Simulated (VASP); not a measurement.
Write the native input for VASP 6.6.1 that does the following.

```
Task                   : single point
Functional             : PBEsol
Potentials or basis    : VASP PAW PBE potentials, release 64 (Zn, Re_sv_GW)
Cutoff                 : 560 eV
k mesh                 : 16 × 16 × 9
Occupations            : fermi-dirac, width 0.08 eV
Spin                   : collinear spin
Starting moments       : [0.0, 0.15] μB
Fixed moment           : 0.15 μB
Dipole correction      : no
Further INCAR settings : ALGO = Normal; EDIFF = 1e-06; NBANDS = 24
```

The structure of ZnRe lies in POSCAR:

```
ZnRe
1.0
    2.7482183437      0.0000000000      0.0000000000
   -1.3741091718      2.3800269008      0.0000000000
    0.0000000000      0.0000000000      4.4940660000
Zn Re
1 1
Direct
    0.0000000000      0.0000000000      0.0000000000
    0.3333333333      0.6666666667      0.5000000000
```

One way to write it, as run:

INCAR

```
ALGO = Normal ; EDIFF = 1E-6
ENCUT = 560 ; GGA = PS
GGA_COMPAT = F ; ISIF = 2
ISMEAR = -1 ; ISPIN = 2
LASPH = T ; LCHARG = F
LMAXMIX = 4 ; LORBIT = 11
LREAL = F ; LWAVE = F
MAGMOM = 0 0.15 ; NBANDS = 24
NELM = 200 ; NUPDOWN = 0.15
PREC = Accurate ; SIGMA = 0.08
```

KPOINTS

```
k-points
0
Gamma
  16 16 9
```

Potentials or basis: VASP PAW PBE potentials, release 64 (Zn, Re_sv_GW).

The run is started by

```console
$ cat potpaw_PBE.64/Zn/POTCAR potpaw_PBE.64/Re_sv_GW/POTCAR > POTCAR
$ mpirun -np 1 vasp_std > vasp.out
```

Results of the run:

- Pressure: -9.7 GPa
- Net moment: 0.15 μB per cell
- Site moments: Zn +0.01; Re +0.22 μB

Caveat: the cell stands under tension; the PAW data sets were made with another functional, which shifts forces and pressure a little; the total moment is fixed, so each spin has its own Fermi level and the state may be an excited one.

It took 4 min on 1 thread of AMD EPYC 7R43 64-Core Processor (Zen 3) (shared host), peak memory 0.29 GiB.
